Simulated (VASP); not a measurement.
# In3GaP4 (Pmm2) in VASP: further runs

The runs below take In3GaP4 through single point, with PBE.

Program: VASP 6.6.1. These are calculated values, not measurements. Logs are shortened: lines on timing, memory, paths and dates and some standing lists are left out, and cuts for length are marked.

### 1 The cell of the first run

It takes space group Pmm2 (No. 25, orthorhombic). Conventional cell: a = 4.089 Å, b = 8.195 Å, c = 5.799 Å, α = 90.00°, β = 90.00°, γ = 90.00°. Ga (site symmetry mm2) has 4 P at 2.37 to 2.42 Å within 3.1 Å. P (site symmetry mm2) has 2 Ga at 2.42 Å and 2 In at 2.55 Å within 3.2 Å. Within 3.1 Å of P (site symmetry m) lie 1 Ga at 2.37 Å and 3 In at 2.55 to 2.57 Å. P (site symmetry mm2) has 4 In at 2.54 Å within 3.3 Å. In (site symmetry m) has 4 P at 2.54 to 2.55 Å within 3.4 Å. Within 3.3 Å of In (site symmetry mm2) lie 4 P at 2.54 to 2.57 Å.

### 2 Single point, PBE

Contents of INCAR:

```
  PREC = Accurate
  ENCUT = 520
  EDIFF = 1E-6
  ISMEAR = -1
  SIGMA = 0.02
  LREAL = F
  LASPH = T
  NELM = 100
  ALGO = Normal
  ISIF = 2
  LWAVE = F
  LCHARG = T
  GGA = PE
  LELF = T
  LVHAR = T
  NBANDS = 46
```

Contents of KPOINTS:

```
Automatic mesh
0
Gamma
  6 4 4
```

Contents of POSCAR:

```
In3GaP4
1.0
    4.0890314001      0.0000000000      0.0000000000
    0.0000000000      8.1951560857      0.0000000000
    0.0000000000      0.0000000000      5.7988434845
Ga P In
1 4 3
Direct
    0.0000000000      0.0000000000     -0.0029833126
    0.5000000000      0.0000000000      0.2202250245
    0.0000000000      0.2367587638      0.7610191570
    0.5000000000      0.5000000000      0.2602544660
    0.0000000000      0.7632412362      0.7610191570
    0.5000000000      0.2405618713      0.4996701157
    0.0000000000      0.5000000000      0.0011252766
    0.5000000000      0.7594381287      0.4996701157
```

Potentials or basis: VASP PAW PBE potentials, release 64 (Ga_d, P, In_d).

Command:

```console
$ cat potpaw_PBE.64/Ga_d/POTCAR potpaw_PBE.64/P/POTCAR potpaw_PBE.64/In_d/POTCAR > POTCAR
$ mpirun -np 1 vasp_std > vasp.out
```

OUTCAR:

```text
PREC = Accurate
   ENCUT = 520
   EDIFF = 1E-6
   ISMEAR = -1
   LREAL = F
   LASPH = T
   NELM = 100
   ISIF = 2
   GGA = PE

 ion  position               nearest neighbor table
   1  0.000  0.000  0.997-   3 2.37   5 2.37   2 2.42   2 2.42
   2  0.500  0.000  0.220-   1 2.42   1 2.42   8 2.55   6 2.55
   3  0.000  0.237  0.761-   1 2.37   6 2.55   6 2.55   7 2.57
   4  0.500  0.500  0.260-   7 2.54   7 2.54   8 2.54   6 2.54
   5  0.000  0.763  0.761-   1 2.37   8 2.55   8 2.55   7 2.57
   6  0.500  0.241  0.500-   4 2.54   3 2.55   3 2.55   2 2.55   8 3.94
   7  0.000  0.500  0.001-   4 2.54   4 2.54   5 2.57   3 2.57
   8  0.500  0.759  0.500-   4 2.54   5 2.55   5 2.55   2 2.55   6 3.94

  LATTYP: Found a simple orthorhombic cell.
 ALAT       =     4.0890314001
 B/A-ratio  =     1.4181459904
 C/A-ratio  =     2.0041802774

  Lattice vectors:

 A1 = (  -4.0890314001,   0.0000000000,   0.0000000000)
 A2 = (   0.0000000000,   0.0000000000,   5.7988434845)
 A3 = (   0.0000000000,   8.1951560857,   0.0000000000)

Analysis of symmetry for initial positions (statically):
=====================================================================
 Subroutine PRICEL returns:
 Original cell was already a primitive cell.

 Routine SETGRP: Setting up the symmetry group for a
 simple orthorhombic supercell.

 Subroutine GETGRP returns: Found  4 space group operations
 (whereof  4 operations were pure point group operations)
 out of a pool of  8 trial point group operations.

The static configuration has the point symmetry C_2v.

Analysis of symmetry for dynamics (positions and initial velocities):
=====================================================================
 Subroutine PRICEL returns:
 Original cell was already a primitive cell.

 Routine SETGRP: Setting up the symmetry group for a
 simple orthorhombic supercell.

 Subroutine GETGRP returns: Found  4 space group operations
 (whereof  4 operations were pure point group operations)
 out of a pool of  8 trial point group operations.

The dynamic configuration has the point symmetry C_2v.

 Subroutine INISYM returns: Found  4 space group operations
 (whereof  4 operations are pure point group operations),
 and found     1 'primitive' translations

----------------------------------------------------------------------------------------

                                     Primitive cell

  volume of cell :     194.3207

  direct lattice vectors                    reciprocal lattice vectors
     4.089031400  0.000000000  0.000000000     0.244556694  0.000000000  0.000000000
     0.000000000  8.195156086  0.000000000     0.000000000  0.122023301  0.000000000
     0.000000000  0.000000000  5.798843484     0.000000000  0.000000000  0.172448179

  length of vectors
     4.089031400  8.195156086  5.798843484     0.244556694  0.122023301  0.172448179

  position of ions in fractional coordinates (direct lattice)
     0.000000000  0.000000000  0.997016687
     0.500000000  0.000000000  0.220225025
     0.000000000  0.236758764  0.761019157
     0.500000000  0.500000000  0.260254466
     0.000000000  0.763241236  0.761019157
     0.500000000  0.240561871  0.499670116
     0.000000000  0.500000000  0.001125277
     0.500000000  0.759438129  0.499670116

  ion indices of the primitive-cell ions
   primitive index   ion index
                 1           1
                 2           2
                 3           3
                 4           4
                 5           5
                 6           6
                 7           7
                 8           8

----------------------------------------------------------------------------------------

 KPOINTS: Automatic mesh

Automatic generation of k-mesh.
 Grid dimensions read from file:
 generate k-points for:    6    4    4

 Generating k-lattice:

  Cartesian coordinates                     Fractional coordinates (reciprocal lattice)
     0.040759449  0.000000000  0.000000000     0.166666667  0.000000000  0.000000000
     0.000000000  0.030505825  0.000000000     0.000000000  0.250000000  0.000000000
     0.000000000  0.000000000  0.043112045     0.000000000  0.000000000  0.250000000

  Length of vectors
     0.040759449  0.030505825  0.043112045

  Shift w.r.t. Gamma in fractional coordinates (k-lattice)
     0.000000000  0.000000000  0.000000000

 Subroutine IBZKPT returns following result:
 ===========================================

 Found     36 irreducible k-points:

 Following reciprocal coordinates:
            Coordinates               Weight
  0.000000  0.000000  0.000000      1.000000
  0.166667  0.000000  0.000000      2.000000
  0.333333  0.000000  0.000000      2.000000
  0.500000  0.000000  0.000000      1.000000
  0.000000  0.250000  0.000000      2.000000
  0.166667  0.250000  0.000000      4.000000
[... 16 lines left out ...]
  0.333333  0.500000  0.250000      4.000000
  0.500000  0.500000  0.250000      2.000000
 [... further k-points ...]
   k-points           NKPTS =     36   k-points in BZ     NKDIM =     36   number of bands    NBANDS=     46
   number of dos      NEDOS =    301   number of ions     NIONS =      8
   total plane-waves  NPLWV =  92160
   dimension x,y,z NGX =    30 NGY =   64 NGZ =   48
   dimension x,y,z NGXF=    60 NGYF=  128 NGZF=   96
   ions per type =               1   4   3
   NGX,Y,Z   is equivalent  to a cutoff of  12.20, 12.98, 13.76 a.u.
   NGXF,Y,Z  is equivalent  to a cutoff of  24.39, 25.97, 27.52 a.u.
 SYSTEM =  unknown system
   PREC   = accura    normal or accurate (medium, high low for compatibility)
   ISTART =      0    job   : 0-new  1-cont  2-samecut
   ICHARG =      2    charge: 1-file 2-atom 10-const
   ISPIN  =      1    spin polarized calculation?
   LNONCOLLINEAR =      F non collinear calculations
   LSORBIT =      F    spin-orbit coupling
   LASPH  =      T    aspherical Exc in radial PAW
   ENCUT  =  520.0 eV  38.22 Ry    6.18 a.u.   7.60 15.24 10.78*2*pi/ulx,y,z
   NELM   =    100;   NELMIN=  2; NELMDL= -5     # of ELM steps
   EDIFF  = 0.1E-05   stopping-criterion for ELM
   LREAL  =      F    real-space projection
   EDIFFG = 0.1E-04   stopping-criterion for IOM
   NSW    =      0    number of steps for IOM
   IBRION =     -1    ionic relax: 0-MD 1-quasi-New 2-CG
   NFREE  =      0    steps in history (QN), initial steepest desc. (CG)
   ISIF   =      2    stress and relaxation
   ISYM   =      2    0-nonsym 1-usesym 2-fastsym
   POTIM  = 0.5000    time-step for ionic-motion
   TEBEG  =    0.0;   TEEND  =   0.0 temperature during run
   PSTRESS=    0.0 pullay stress
   NELECT =      72.0000    total number of electrons
   NUPDOWN=      -1.0000    fix difference up-down
   EMIN   =  10.00;   EMAX   =-10.00  energy-range for DOS
   EFERMI =   0.00;   METHOD = LEGACY
   ISMEAR =    -1;   SIGMA  =   0.02  broadening in eV -4-tet -1-fermi 0-gaus
   EFERMI_NEDOS =   21; number of points for ismear=-14 and -15
   IALGO  =     38    algorithm
   IMIX   =      4    mixing-type and parameters
     AMIX     =   0.40;   BMIX     =  1.00
     AMIX_MAG =   1.60;   BMIX_MAG =  1.00
  volume/ion in A,a.u.               =      24.29       163.92
  Fermi-wavevector in a.u.,A,eV,Ry     =   1.175834  2.222004 18.811216  1.382585
  Thomas-Fermi vector in A             =   2.312208
   LORBIT       =      0    0 simple, 1 ext, 2 COOP (PROOUT), +10 PAW based schemes
   GGA     = PE    functional components
   LHFCALC =     F    Hartree Fock is set to
   AEXX    =    0.0000 exact exchange contribution
   IVDW    =     0    specifies the selected vdW correction
   LEPSILON=     F    determine dielectric tensor
   LRPA    =     F    only Hartree local field effects (RPA)
 non-spin polarized calculation
  energy-cutoff  :      520.00
  volume of cell :      194.32
 maximum number of plane-waves:      5262
   NGX = 15   NGY = 31   NGZ = 21

 number of electron      71.9999983 magnetization

 Free energy of the ion-electron system (eV)
  ---------------------------------------------------
  ext. energy  EPLUGINS =         0.00000000
  ---------------------------------------------------
  free energy    TOTEN  =       -34.19303700 eV

  energy without entropy =      -34.19303700  energy(sigma->0) =      -34.19303700

 E-fermi :   5.3301     XC(G=0):  -9.3429

 val. band max:        4.9616873997   @ k =   0.0000   0.0000   0.0000
 cond. band min:       5.6929160691   @ k =   0.0000   0.0000   0.0000
 fundamental gap:      0.7312286694
 Fermi energy:         5.3301438114

 k-point     1 :       0.0000    0.0000    0.0000
  band No.  band energies     occupation
      1      -9.6652      2.00000
      2      -9.6533      2.00000
      3      -9.6052      2.00000
      4      -9.5643      2.00000
      5      -9.5371      2.00000
      6      -9.3927      2.00000
[... 38 lines left out ...]
     45       9.9053      0.00000
     46      10.2640      0.00000

 k-point     2 :       0.1667    0.0000    0.0000
  band No.  band energies     occupation
      1      -9.6603      2.00000
      2      -9.6551      2.00000
      3      -9.6119      2.00000
      4      -9.5626      2.00000
      5      -9.5396      2.00000
      6      -9.3890      2.00000
[... 38 lines left out ...]
     45       9.1799      0.00000
     46       9.6692      0.00000

 k-point     3 :       0.3333    0.0000    0.0000
  band No.  band energies     occupation
      1      -9.6590      2.00000
      2      -9.6569      2.00000
      3      -9.6190      2.00000
      4      -9.5589      2.00000
      5      -9.5447      2.00000
      6      -9.3974      2.00000
[... 1018 lines left out ...]
     45      10.2891      0.00000
     46      10.4212      0.00000

 k-point    24 :       0.5000    0.5000    0.2500
  band No.  band energies     occupation
      1      -9.6573      2.00000
      2      -9.6572      2.00000
      3      -9.6163      2.00000
      4      -9.5562      2.00000
      5      -9.5470      2.00000
      6      -9.3948      2.00000
[... 38 lines left out ...]
     45      10.8576      0.00000
     46      11.0454      0.00000

 [... further k-points ...]

------------------------ aborting loop because EDIFF is reached ----------------------------------------

  FORCE on cell =-STRESS in cart. coord.  units (eV):
  Direction    XX          YY          ZZ          XY          YZ          ZX
  --------------------------------------------------------------------------------------
  -------------------------------------------------------------------------------------
  Total        2.1826192      2.1640894      2.1436207      0.0000000      0.0000000      0.0000000
  in kB       17.9957314     17.8429521     17.6741876      0.0000000      0.0000000      0.0000000
  external PRESSURE =      17.8376237 kB  Pullay stress =       0.0000000 kB

 VOLUME and BASIS-vectors are now :
 -----------------------------------------------------------------------------
  energy-cutoff  :      520.00
  volume of cell :      194.32
      direct lattice vectors                 reciprocal lattice vectors
     4.089031400  0.000000000  0.000000000     0.244556694  0.000000000  0.000000000
     0.000000000  8.195156086  0.000000000     0.000000000  0.122023301  0.000000000
     0.000000000  0.000000000  5.798843484     0.000000000  0.000000000  0.172448179

 POSITION                                       TOTAL-FORCE (eV/Angst)
 -----------------------------------------------------------------------------------
      0.00000      0.00000      5.78154         0.000000      0.000000      0.028871
      2.04452      0.00000      1.27705         0.000000      0.000000      0.003901
      0.00000      1.94028      4.41303         0.000000      0.030380     -0.009736
      2.04452      4.09758      1.50917         0.000000      0.000000      0.002785
      0.00000      6.25488      4.41303         0.000000     -0.030380     -0.009736
      2.04452      1.97144      2.89751        -0.000000     -0.004354     -0.001459
      0.00000      4.09758      0.00653         0.000000      0.000000     -0.013166
      2.04452      6.22371      2.89751        -0.000000      0.004354     -0.001459
 -----------------------------------------------------------------------------------
    total drift:                                0.000000      0.000000     -0.000220

  FREE ENERGIE OF THE ION-ELECTRON SYSTEM (eV)
  ---------------------------------------------------
  free  energy   TOTEN  =       -34.1930369964 eV

  energy  without entropy=      -34.1930369962  energy(sigma->0) =      -34.19303700
```

Wall time 7.3 min (1 thread of Oxide Virtual Turin-like, shared host); peak memory 0.41 GiB.

Results:

```yaml
Free_energy: -34.1930 eV
Pressure: 1.8 GPa
Largest_force: 0.032 eV/Å
Band_gap_on_the_k_mesh: 0.73 eV, direct
```

Forces in eV/Å, atoms in the order of the input:
```
Ga   0.000  0.000  0.029
P    0.000  0.000  0.004
P    0.000  0.030 -0.010
P    0.000  0.000  0.003
P    0.000 -0.030 -0.010
In   0.000 -0.004 -0.001
In   0.000  0.000 -0.013
In   0.000  0.004 -0.001
```

Levels at points of the mesh, in eV from the valence-band top:
```
           k point  band 33  band 34  band 35  band 36  band 37  band 38  band 39  band 40
(0.00, 0.00, 0.00)    -0.92    -0.09    -0.04     0.00     0.73     1.64     2.05     2.85
(0.50, 0.00, 0.00)    -2.33    -2.28    -1.22    -0.95     1.70     1.74     2.05     2.20
(0.00, 0.50, 0.00)    -1.20    -1.10    -0.35    -0.14     1.72     2.45     2.51     2.62
(0.50, 0.50, 0.00)    -2.35    -2.19    -2.07    -2.00     2.72     2.74     2.76     3.02
(0.00, 0.00, 0.50)    -1.05    -0.98    -0.97    -0.84     1.21     1.59     2.32     2.42
(0.50, 0.00, 0.50)    -1.19    -1.03    -1.00    -0.85     1.30     1.53     4.15     4.29
(0.00, 0.50, 0.50)    -1.29    -1.12    -1.07    -1.04     1.98     2.52     2.54     2.63
(0.50, 0.50, 0.50)    -1.72    -1.70    -1.68    -1.64     3.00     3.06     3.10     3.23
```

Caveat: spin-orbit coupling is left out, which moves the levels of the heavy elements. Expect the measured gap to be larger: semilocal functionals such as PBE lack the derivative discontinuity.

### 3 Single point, PBE

This run uses another cell than the first one, of 24.95 Å³/atom, 1.027 times its volume.

Contents of INCAR:

```
  ALGO = Normal
  EDIFF = 1E-7
  ENCUT = 520
  GGA = PE
  ISIF = 2
  ISMEAR = -1
  LASPH = T
  LCHARG = F
  LREAL = F
  LWAVE = F
  NBANDS = 46
  NELM = 60
  PREC = Accurate
  SIGMA = 0.02
```

Contents of KPOINTS:

```
k-points
0
Gamma
  6 4 4
```

Contents of POSCAR:

```
In3GaP4
1.0
    4.1280473890      0.0000000000      0.0000000000
    0.0000000000      8.2677920756      0.0000000000
    0.0000000000      0.0000000000      5.8477891692
Ga P In
1 4 3
Direct
    0.0000000000      0.0000000000     -0.0030214448
    0.5000000000      0.0000000000      0.2208713489
    0.0000000000      0.2371281596      0.7606755929
    0.5000000000      0.5000000000      0.2598990087
    0.0000000000      0.7628718404      0.7606755929
    0.5000000000      0.2408005070      0.4997380429
    0.0000000000      0.5000000000      0.0014238155
    0.5000000000      0.7591994930      0.4997380429
```

Potentials or basis: VASP PAW PBE potentials, release 64 (Ga_d, P, In_d).

Command:

```console
$ cat potpaw_PBE.64/Ga_d/POTCAR potpaw_PBE.64/P/POTCAR potpaw_PBE.64/In_d/POTCAR > POTCAR
$ mpirun -np 1 vasp_std > vasp.out
```

Wall time 8.3 min (1 thread of Oxide Virtual Turin-like, shared host); peak memory 0.45 GiB.

It converged, with:

```yaml
Free_energy: -34.2229 eV
Pressure: 0.0 GPa
Largest_force: 0.006 eV/Å
Band_gap_on_the_k_mesh: 0.58 eV, direct
```

Forces on the atoms (eV/Å):
```
Ga   0.000  0.000 -0.004
P    0.000  0.000  0.006
P    0.000  0.001 -0.001
P    0.000  0.000 -0.003
P    0.000 -0.001 -0.001
In   0.000 -0.001  0.000
In   0.000  0.000  0.003
In   0.000  0.001  0.000
```

Levels at points of the mesh, in eV from the valence-band top:
```tsv
k point	band 33	band 34	band 35	band 36	band 37	band 38	band 39	band 40
(0.00, 0.00, 0.00)	-0.88	-0.08	-0.03	0.00	0.58	1.68	2.06	2.79
(0.50, 0.00, 0.00)	-2.24	-2.19	-1.17	-0.90	1.75	1.79	2.06	2.21
(0.00, 0.50, 0.00)	-1.14	-1.05	-0.33	-0.14	1.70	2.38	2.40	2.61
(0.50, 0.50, 0.00)	-2.25	-2.11	-1.99	-1.92	2.71	2.76	2.77	3.04
(0.00, 0.00, 0.50)	-1.00	-0.95	-0.93	-0.81	1.16	1.52	2.34	2.42
(0.50, 0.00, 0.50)	-1.14	-0.99	-0.96	-0.82	1.25	1.47	4.09	4.29
(0.00, 0.50, 0.50)	-1.24	-1.08	-1.04	-1.01	1.94	2.44	2.46	2.55
(0.50, 0.50, 0.50)	-1.65	-1.63	-1.61	-1.57	2.94	2.99	3.03	3.15
```

Caveat: spin-orbit coupling is left out, which moves the levels of the heavy elements.
